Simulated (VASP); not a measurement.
Crystal: MgS.

```
Mg S
1.0
     0.00000    2.76605    2.76605
     2.76605    0.00000    2.76605
     2.76605    2.76605    0.00000
Mg S
1 1
Direct
  0.00000 0.00000 0.00000
  0.25000 0.25000 0.25000
```

This cell differs from its parent crystal: strain -2.3%.

Base run:

```yaml
Program: VASP 6.6.1
Functional: PBE
Potentials_or_basis: VASP PAW PBE potentials, release 64 (Mg, S)
Cutoff: 520 eV
k_mesh: 8 × 8 × 8
Occupations: fermi-dirac, width 0.02 eV
Spin: no spin polarisation
```

Its results: band gap on the k mesh 3.81 eV; pressure 5.7 GPa.

Question: The run is repeated on the same cell with these changes: functional from PBE to r2SCAN; occupations from fermi-dirac, width 0.02 eV to gaussian, width 0.01 eV. What comes out?

Answer: Band gap on the k mesh 4.26 eV (least direct gap 4.51 eV); pressure 4.5 GPa.

Caveats: the cell stands under pressure; the structure was generated, so it needn't be the stable form of MgS; the PAW data sets were made with another functional, which shifts forces and pressure a little (at least some runs).

A k mesh can miss the band edges.

Wall times with 2 atoms in the input: PBE single point, 23 s; r2SCAN single point, 2.1 min. They ran on one MPI rank of Intel Xeon 8259CL. Launch command: `mpirun -np 1 vasp_std > vasp.out`. This isn't a like-for-like benchmark. The hosts were shared with other jobs.
